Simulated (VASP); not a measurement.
# CmC (R-3m) in VASP: further runs, part 2 of 2

VASP 6.6.1. The steps go on from the part before.

### 4 Relaxation of shape and atoms at fixed volume, PBE+U, collinear spin

File INCAR:

```
SYSTEM = CmC
PREC = Accurate
ENCUT = 600
EDIFF = 1E-7
ISMEAR = 0
SIGMA = 0.05
LREAL = .FALSE.
LASPH = .TRUE.
NELM = 150
ALGO = Normal
ISIF = 4
LWAVE = .FALSE.
LCHARG = .FALSE.
ISPIN = 2
MAGMOM = 7.25 0
LORBIT = 11
LMAXMIX = 6
LDAU = .TRUE.
LDAUTYPE = 2
LDAUL = 3 -1
LDAUU = 4 0
LDAUJ = 0 0
LDAUPRINT = 1
GGA = PE
IBRION = 2
NSW = 60
EDIFFG = -0.01
```

File KPOINTS:

```
Automatic mesh
0
G
  10 10 10
  0 0 0
```

File POSCAR:

```
CmC
1.0
    1.8377029285      1.0609982805      3.0048967190
   -1.8377029285      1.0609982805      3.0048967190
    0.0000000000     -2.1219965609      3.0048967190
Cm C
1 1
Direct
    0.5000000000      0.5000000000      0.5000000000
    0.0000000000      0.0000000000      0.0000000000
```

Potentials or basis: VASP PAW PBE potentials, release 64 (Cm, C).

Command:

```
> cat potpaw_PBE.64/Cm/POTCAR potpaw_PBE.64/C/POTCAR > POTCAR
> mpirun -np 1 vasp_std > vasp.out
```

OUTCAR:

```text
SYSTEM = CmC
   PREC = Accurate
   ENCUT = 600
   EDIFF = 1E-7
   ISMEAR = 0
   LREAL = .FALSE.
   LASPH = .TRUE.
   NELM = 150
   ISIF = 4
   ISPIN = 2
   LORBIT = 11
   GGA = PE
   IBRION = 2
   NSW = 60
   EDIFFG = -0.01

 ion  position               nearest neighbor table
   1  0.500  0.500  0.500-   2 2.60   2 2.60   2 2.60   2 2.60   2 2.60   2 2.60
   2  0.000  0.000  0.000-   1 2.60   1 2.60   1 2.60   1 2.60   1 2.60   1 2.60

  LATTYP: Found a trigonal (rhomboedric) cell.
 ALAT       =     3.6786238863
 COS(alpha) =     0.5008744090

  Lattice vectors:

 A1 = (   1.8377029285,   1.0609982805,   3.0048967190)
 A2 = (  -1.8377029285,   1.0609982805,   3.0048967190)
 A3 = (   0.0000000000,  -2.1219965609,   3.0048967190)

Analysis of symmetry for initial positions (statically):
[... 294 lines left out ...]
      4     -11.6075      1.00000
      5      -1.4655      1.00000
      6       4.6374      1.00000
[... 1049 lines left out ...]
     18      16.7323      0.00000
     19      17.3615      0.00000

 [... further k-points ...]

------------------------ aborting loop because EDIFF is reached ----------------------------------------

  FORCE on cell =-STRESS in cart. coord.  units (eV):
  Direction    XX          YY          ZZ          XY          YZ          ZX
  --------------------------------------------------------------------------------------
  -------------------------------------------------------------------------------------
  Total       -0.1817598     -0.1817598     -0.1974871      0.0000000     -0.0000000     -0.0000000
  in kB       -8.2839541     -8.2839541     -9.0007462      0.0000000     -0.0000000     -0.0000000
  external PRESSURE =      -8.5228848 kB  Pullay stress =       0.0000000 kB

 VOLUME and BASIS-vectors are now :
 -----------------------------------------------------------------------------
  energy-cutoff  :      600.00
  volume of cell :       35.15
      direct lattice vectors                 reciprocal lattice vectors
     1.838195704  1.061282784  3.003285856     0.272005858  0.157042655  0.110989546
    -1.838195704  1.061282784  3.003285856    -0.272005858  0.157042655  0.110989546
    -0.000000000 -2.122565569  3.003285856     0.000000000 -0.314085311  0.110989546

 POSITION                                       TOTAL-FORCE (eV/Angst)
 -----------------------------------------------------------------------------------
     -0.00000      0.00000      4.50493         0.000000      0.000000     -0.000000
     -0.00000     -2.12257      3.00329        -0.000000      0.000000      0.000000
 -----------------------------------------------------------------------------------
    total drift:                               -0.000000      0.000000      0.000000

  FREE ENERGIE OF THE ION-ELECTRON SYSTEM (eV)
  ---------------------------------------------------
  free  energy   TOTEN  =       -25.8967463640 eV

  energy  without entropy=      -25.8935370205  energy(sigma->0) =      -25.89514169

 reached required accuracy - stopping structural energy minimisation

 total charge

# of ion       s       p       d       f       tot
--------------------------------------------------
    1        2.176   6.278   0.866   6.929  16.248
    2        0.905   1.341   0.000   0.000   2.245
--------------------------------------------------
tot          3.080   7.618   0.866   6.929  18.493

 magnetization (x)

# of ion       s       p       d       f       tot
--------------------------------------------------
    1        0.018  -0.069   0.154   6.758   6.861
    2       -0.022  -0.158   0.000   0.000  -0.180
--------------------------------------------------
tot         -0.004  -0.227   0.154   6.758   6.681
```

OSZICAR:

```text
N       E                     dE             d eps       ncg     rms          rms(c)
DAV:   1     0.155722328298E+03    0.15572E+03   -0.11347E+04  9056   0.174E+03
DAV:   2     0.249300124246E+01   -0.15323E+03   -0.14129E+03  9785   0.291E+02
DAV:   3    -0.215040967809E+02   -0.23997E+02   -0.23023E+02  9906   0.114E+02
DAV:   4    -0.234135104524E+02   -0.19094E+01   -0.19002E+01 14754   0.254E+01
[... 17 lines left out ...]
DAV:   2    -0.258967655358E+02    0.17606E-04   -0.40154E-04 10720   0.179E-01    0.553E-02
DAV:   3    -0.258967523670E+02    0.13169E-04   -0.15396E-05 13889   0.497E-02    0.250E-02
DAV:   4    -0.258967460515E+02    0.63155E-05   -0.93613E-06 11701   0.564E-02    0.141E-02
DAV:   5    -0.258967463570E+02   -0.30549E-06   -0.39758E-06  9579   0.140E-02    0.870E-03
DAV:   6    -0.258967463640E+02   -0.69990E-08   -0.83010E-08  6154   0.289E-03
   2 F= -.25896746E+02 E0= -.25895142E+02  d E =-.124060E-04  mag=     6.8693
```

CONTCAR:

```text
CmC
   1.00000000000000
     1.8381957038822292    1.0612827844993635    3.0032858560749669
    -1.8381957038822292    1.0612827844993635    3.0032858560749669
    -0.0000000000000000   -2.1225655688992111    3.0032858560751472
  Cm              C
     1     1
Direct
     0.5000000000000000    0.5000000000000000    0.5000000000000000
     0.0000000000000000    0.0000000000000000    1.0000000000000000

  0.00000000E+00  0.00000000E+00  0.00000000E+00
  0.00000000E+00  0.00000000E+00  0.00000000E+00
```

Wall time 2.7 min (1 thread of Intel Xeon 6975P-C (Granite Rapids), shared host); peak memory 0.34 GiB.

Results:

- Free energy: -25.8967 eV
- Energy gained by relaxing: 0.0 meV/atom
- Ionic steps: 2
- Pressure after relaxing: -0.9 GPa
- Net moment: 6.87 μB per cell
- Site moments: Cm +6.86; C -0.18 μB
- Valence electrons inside the program's atomic spheres: Cm 16.25; C 2.25

Final structure:
```cif
data_structure
_symmetry_space_group_name_H-M 'P 1'
_symmetry_Int_Tables_number 1
_cell_length_a 3.6776
_cell_length_b 3.6776
_cell_length_c 3.6776
_cell_angle_alpha 59.978
_cell_angle_beta 59.978
_cell_angle_gamma 59.978
_cell_volume 35.15
loop_
_atom_site_label
_atom_site_type_symbol
_atom_site_fract_x
_atom_site_fract_y
_atom_site_fract_z
_atom_site_occupancy
Cm1 Cm 0.50000 0.50000 0.50000 1
C1 C 0.00000 0.00000 0.00000 1
```

Eigenvalues of the final occupation matrices:
```csv
site,spin,trace,eigenvalues
site 1 f,1,6.86,0.98 0.98 0.98 0.98 0.98 0.98 0.99
site 1 f,2,0.09,0.00 0.01 0.01 0.01 0.02 0.02 0.02
```

Caveat: the magnetic or orbital state may not be the lowest; spin-orbit coupling is left out, which moves the levels of the heavy elements; the U is typed as a test and isn't derived for this compound.

### 5 The runs side by side

| task | cell | cutoff (eV) | gap on the mesh (eV) | pressure (GPa) | moment (μB) |
| --- | --- | --- | --- | --- | --- |
| single point | a = 3.678 Å, angles 59.9°, 2 atoms | 520 | none | -0.9 | 6.87 |
| single point | a = 3.679 Å, angles 59.9°, 2 atoms | 520 | none | -1.0 | 6.87 |
| relaxation of shape and atoms at fixed volume | relaxed from a = 3.679 Å, angles 59.9°, 2 atoms | 600 | none | -0.9 | 6.87 |

Alike in all rows: level PBE+U; potentials or basis VASP PAW PBE potentials, release 64 (Cm, C); spin collinear; Cm f U = 4.0 eV; k mesh 10 × 10 × 10; smearing gaussian 0.05 eV.

Caveats: the magnetic or orbital state may not be the lowest; spin-orbit coupling is left out, which moves the levels of the heavy elements; the U is typed as a test and isn't derived for this compound.

Total energies depend on the potentials used, so only differences within one code and one set of settings carry meaning.
